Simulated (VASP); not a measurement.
# HfS2 in VASP: further runs, part 2 of 2

VASP 6.6.1.

### Step 3. Single point, PBE+D3(BJ)

The input, INCAR:

```
SYSTEM = HfS2
PREC = Accurate
ENCUT = 400
EDIFF = 1E-6
ISMEAR = 0
SIGMA = 0.02
LREAL = .FALSE.
LASPH = .TRUE.
NELM = 120
ALGO = Normal
ISIF = 2
LWAVE = .FALSE.
LCHARG = .FALSE.
LDIPOL = .TRUE.
IDIPOL = 3
DIPOL = 0.5 0.5 0.500
GGA = PE
IVDW = 12
NBANDS = 18
GGA_COMPAT = .FALSE.
NELMDL = -8
```

The input, KPOINTS:

```
regular mesh
0
G
  9 9 1
  0 0 0
```

The input, POSCAR:

```
HfS2
1.0
    3.6910000000      0.0000000000      0.0000000000
   -1.8455000000      3.1964997654      0.0000000000
    0.0000000000      0.0000000000     32.0000000000
Hf S
1 2
Direct
    0.0000000000      0.0000000000      0.5000000000
    0.3333333333      0.6666666667      0.5466718750
    0.6666666667      0.3333333333      0.4533281250
```

Potentials or basis: VASP PAW PBE potentials, release 64 (Hf_pv, S).

Started as:

```
$ cat potpaw_PBE.64/Hf_pv/POTCAR potpaw_PBE.64/S/POTCAR > POTCAR
$ mpirun -np 1 vasp_std > vasp.out
```

OUTCAR:

```text
SYSTEM = HfS2
   PREC = Accurate
   ENCUT = 400
   EDIFF = 1E-6
   ISMEAR = 0
   LREAL = .FALSE.
   LASPH = .TRUE.
   NELM = 120
   ISIF = 2
   GGA = PE
   IVDW = 12
   NELMDL = -8
 IVDW          = 12

 ion  position               nearest neighbor table
   1  0.000  0.000  0.500-   2 2.60   3 2.60   3 2.60   2 2.60   3 2.60   2 2.60
   2  0.333  0.667  0.547-   1 2.60   1 2.60   1 2.60
   3  0.667  0.333  0.453-   1 2.60   1 2.60   1 2.60

  LATTYP: Found a hexagonal cell.
 ALAT       =     3.6910000000
 C/A-ratio  =     8.6697371986

  Lattice vectors:

 A1 = (   3.6910000000,   0.0000000000,   0.0000000000)
 A2 = (  -1.8455000000,   3.1964997654,   0.0000000000)
 A3 = (   0.0000000000,   0.0000000000,  32.0000000000)

Analysis of symmetry for initial positions (statically):
=====================================================================
 Subroutine PRICEL returns:
 Original cell was already a primitive cell.

 Routine SETGRP: Setting up the symmetry group for a
 hexagonal supercell.

 Subroutine GETGRP returns: Found 12 space group operations
 (whereof 12 operations were pure point group operations)
 out of a pool of 24 trial point group operations.

The static configuration has the point symmetry D_3d.

Analysis of symmetry for dynamics (positions and initial velocities):
=====================================================================
 Subroutine PRICEL returns:
 Original cell was already a primitive cell.

 Routine SETGRP: Setting up the symmetry group for a
 hexagonal supercell.

 Subroutine GETGRP returns: Found 12 space group operations
 (whereof 12 operations were pure point group operations)
 out of a pool of 24 trial point group operations.

The dynamic configuration has the point symmetry D_3d.

 Subroutine INISYM returns: Found 12 space group operations
 (whereof 12 operations are pure point group operations),
 and found     1 'primitive' translations

----------------------------------------------------------------------------------------
[... 107 lines left out ...]
   GGA     = PE    functional components
   LHFCALC =     F    Hartree Fock is set to
   AEXX    =    0.0000 exact exchange contribution
   IVDW    =    12    specifies the selected vdW correction
   LEPSILON=     F    determine dielectric tensor
   LRPA    =     F    only Hartree local field effects (RPA)
 non-spin polarized calculation
 Gauss-broadening in eV      SIGMA  =   0.02
  energy-cutoff  :      400.00
  volume of cell :      377.54
 maximum number of plane-waves:      6930
   NGX = 13   NGY = 13   NGZ =105

 number of electron      22.0000003 magnetization

 dipolmoment           0.000000      0.000000     -0.000000 electrons x Angstroem

 Free energy of the ion-electron system (eV)
  ---------------------------------------------------
  ext. energy  EPLUGINS =         0.00000000
  ---------------------------------------------------
  free energy    TOTEN  =       -22.85598912 eV

  energy without entropy =      -22.85598912  energy(sigma->0) =      -22.85598912

 E-fermi :  -4.5506     XC(G=0):  -2.0803

 val. band max:       -4.7372613020   @ k =   0.0000   0.0000   0.0000
 cond. band min:      -3.4580163214   @ k =   0.4444  -0.0000   0.0000
 fundamental gap:      1.2792449806
 Fermi energy:        -4.5505684268

 k-point     1 :       0.0000    0.0000    0.0000
  band No.  band energies     occupation
      1     -35.5789      2.00000
      2     -35.4893      2.00000
      3     -35.4893      2.00000
      4     -17.2571      2.00000
      5     -16.0559      2.00000
      6      -8.6047      2.00000
[... 229 lines left out ...]
      5     -15.9601      2.00000
      6      -8.2642      2.00000
[... 10 lines left out ...]
     17       2.8304      0.00000
     18       4.2379      0.00000

------------------------ aborting loop because EDIFF is reached ----------------------------------------

 vacuum level on the upper side and lower side of the slab       (xc-potential included)        -0.007        -0.007

 Edisp (eV)   -0.65016

 E8    (eV) :    -0.2984

  FORCE on cell =-STRESS in cart. coord.  units (eV):
  Direction    XX          YY          ZZ          XY          YZ          ZX
  --------------------------------------------------------------------------------------
  -------------------------------------------------------------------------------------
  Total      -2.82506    -2.82506    -2.53861     0.00000     0.00000     0.00000
  in kB     -11.98865   -11.98865   -10.77304     0.00000     0.00000     0.00000
  external pressure =      -11.58 kB  Pullay stress =        0.00 kB

 VOLUME and BASIS-vectors are now :
 -----------------------------------------------------------------------------
  energy-cutoff  :      400.00
  volume of cell :      377.54
      direct lattice vectors                 reciprocal lattice vectors
     3.691000000  0.000000000  0.000000000     0.270929287  0.156421097  0.000000000
    -1.845500000  3.196499765  0.000000000     0.000000000  0.312842194  0.000000000
     0.000000000  0.000000000 32.000000000     0.000000000  0.000000000  0.031250000

 POSITION                                       TOTAL-FORCE (eV/Angst)
 -----------------------------------------------------------------------------------
      0.00000      0.00000     16.00000        -0.000000      0.000000      0.000000
     -0.00000      2.13100     17.49350        -0.000000      0.000000     -0.841933
      1.84550      1.06550     14.50650         0.000000     -0.000000      0.841933
 -----------------------------------------------------------------------------------
    total drift:                                0.000000     -0.000000     -0.000000

  FREE ENERGIE OF THE ION-ELECTRON SYSTEM (eV)
  ---------------------------------------------------
  free  energy   TOTEN  =       -23.5061473215 eV

  energy  without entropy=      -23.5061473215  energy(sigma->0) =      -23.50614732

 vacuum level on the upper side and lower side of the slab         1.709         1.709
```

stdout:

```text
POSCAR found type information on POSCAR HfS
 POSCAR found :  2 types and       3 ions
 scaLAPACK will be used
 LDA part: xc-table for (Slater+PW92), standard interpolation
 POSCAR, INCAR and KPOINTS ok, starting setup
 FFT: planning ... GRIDC
 FFT: planning ... GRID_SOFT
 FFT: planning ... GRID
 WAVECAR not read
 entering main loop
```

Wall time 79 s (1 thread of Intel Xeon 6975P-C, shared host); peak memory 0.34 GiB.

What came out:

| Property | Result |
| --- | --- |
| Free energy | -23.5061 eV |
| Largest force | 0.842 eV/Å |
| Band gap on the k mesh | 1.28 eV, indirect (least direct gap 2.08 eV) |
| Dispersion energy per atom | -0.217 eV |

Forces in eV/Å, atoms in the order of the input:
```
Hf   0.000  0.000  0.000
S    0.000  0.000 -0.842
S    0.000  0.000  0.842
```

Caveat: spin-orbit coupling is left out, which moves the levels of the heavy elements.

### Step 4. Single point, PBE+D3(BJ)

The input, INCAR:

```
ALGO     = Normal         # electronic algorithm
DIPOL    = 0.5 0.5 0.500
EDIFF    = 1E-6           # SCF threshold, eV
ENCUT    = 400            # plane-wave cutoff, eV
GGA      = PE             # functional
GGA_COMPAT= False        
IDIPOL   = 3            
ISIF     = 2              # what is computed and relaxed
ISMEAR   = 0              # smearing method
IVDW     = 12             # dispersion correction
LASPH    = True           # aspherical terms in the spheres
LCHARG   = False          # write CHGCAR
LDIPOL   = True         
LREAL    = False          # projectors in reciprocal space
LWAVE    = False          # write WAVECAR
NBANDS   = 18             # bands
NELM     = 120            # most SCF steps
NELMDL   = -8           
PREC     = Accurate       # precision mode
SIGMA    = 0.02           # smearing width, eV
```

The input, KPOINTS:

```
k-points
0
Gamma
  9 9 1
```

The input, POSCAR:

```
HfS2
1.0
    3.6910000000      0.0000000000      0.0000000000
   -1.8455000000      3.1964997654      0.0000000000
    0.0000000000      0.0000000000     32.0000000000
Hf S
1 2
Direct
    0.0000000000      0.0000000000      0.5000000000
    0.3333333333      0.6666666667      0.5490312500
    0.6666666667      0.3333333333      0.4509687500
```

Started as:

```
$ cat potpaw_PBE.64/Hf_pv/POTCAR potpaw_PBE.64/S/POTCAR > POTCAR
$ mpirun -np 1 vasp_std > vasp.out
```

Run time: 90 s. Hardware: 1 thread of Intel Xeon 6975P-C, shared host; peak memory 0.34 GiB.

The run converged. Its results:

| Quantity | Value |
| --- | --- |
| Free energy | -23.3204 eV |
| Largest force | 1.606 eV/Å |
| Band gap on the k mesh | 1.07 eV, indirect (least direct gap 2.00 eV) |
| Dispersion energy per atom | -0.213 eV |

Forces on the atoms (eV/Å):
```
Hf   0.000  0.000  0.000
S    0.000  0.000 -1.606
S    0.000  0.000  1.606
```

Levels at points of the mesh, in eV from the valence-band top:
| k point | band 7 | band 8 | band 9 | band 10 | band 11 | band 12 | band 13 | band 14 | band 15 | band 16 |
| --- | --- | --- | --- | --- | --- | --- | --- | --- | --- | --- |
| (0.00, 0.00, 0.00) | -2.13 | -2.13 | -0.97 | 0.00 | 0.00 | 2.02 | 2.02 | 2.37 | 4.88 | 4.98 |

Caveat: spin-orbit coupling is left out, which moves the levels of the heavy elements.
